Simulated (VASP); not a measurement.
Si, 9 atoms in the cell. The cell holds a slab with vacuum, 9 atoms: a = 3.851 Å, b = 6.365 Å, c = 19.753 Å, α = 90.00°, β = 90.00°, γ = 90.00°. 

| Property | Result |
| --- | --- |
| Program | VASP 6.6.1 |
| Task | single point |
| Functional | PBE |
| Potentials or basis | VASP PAW PBE potentials, release 64 (Si) |
| Cutoff | 520 eV |
| k mesh | 7 × 4 × 1 |
| Occupations | gaussian, width 0.05 eV |
| Spin | collinear spin |
| Starting moments | [0.0, 0.0, 0.0, 0.0, 0.0, 0.0, 0.0, 0.0, 2.0] μB |
| Dipole correction | yes |
| Further INCAR settings | ALGO = Normal; EDIFF = 1e-06; NBANDS = 32 |

Potentials or basis: VASP PAW PBE potentials, release 64 (Si).

Command:

```console
$ cat potpaw_PBE.64/Si/POTCAR > POTCAR
$ mpirun -np 1 vasp_std > vasp.out
```

Hardware: 1 thread of Intel(R) Xeon(R) Platinum 8488C (Sapphire Rapids), on a shared host.

Task: Estimate the wall time of this run.

Result: Wall time 14 min on 1 thread of Intel(R) Xeon(R) Platinum 8488C (Sapphire Rapids), on a shared host, peak memory 0.83 GiB. Counts: scf iterations 35, k points 15.
